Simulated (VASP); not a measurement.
## CdGe: single point with revPBE

CdGe:

```xyz
4
Lattice="-0.0970 4.5472 -0.0759 4.4931 -0.0970 0.0231 2.1686 2.3219 -5.7827" Properties=species:S:1:pos:R:3 pbc="T T T"
Ge    2.5076    2.2611   -1.3894
Ge    4.0495    4.6211   -4.9486
Cd    2.0853    4.7436   -2.9816
Cd    4.1834    2.1407   -2.7520
```

```yaml
Program: VASP 6.6.1
Task: single point
Functional: revPBE
Potentials_or_basis: VASP PAW PBE potentials, release 64 (Ge_d, Cd)
Cutoff: 410 eV
k_mesh: 4 × 4 × 3, shifted
Occupations: fermi-dirac, width 0.1 eV
Spin: no spin polarisation
Dipole_correction: no
Further_INCAR_settings: ALGO = Normal; EDIFF = 1e-06; NBANDS = 34
```

- Pressure: 6.4 GPa
- Largest force: 6.847 eV/Å
- Band gap on the k mesh: zero (bands 26 and 27 overlap by 1.52 eV)

Forces on the atoms (eV/Å):
```
Ge  -4.654  1.285  2.991
Ge   0.075 -0.228  1.397
Cd  -1.064 -1.466 -0.531
Cd   5.643  0.408 -3.857
```

Stress tensor (GPa, compression positive):
```
 10.56   1.20 -10.54
  1.20   1.61   2.71
-10.54   2.71   7.01
```

Levels at points of the mesh, in eV from the Fermi level:
```
           k point  band 24  band 25  band 26  band 27  band 28  band 29
(0.12, 0.00, 0.00)    -1.21    -0.37     0.01     0.51     2.19     2.76
```

Wall time 2.4 min on 1 thread of Intel Xeon 8481C, with other jobs on the host, peak memory 0.22 GiB.

Caveat: the k points lie up to 0.38 Å⁻¹ apart, too coarse for converged energies and pressures of a metal; the PAW data sets were made with another functional, which shifts forces and pressure a little.
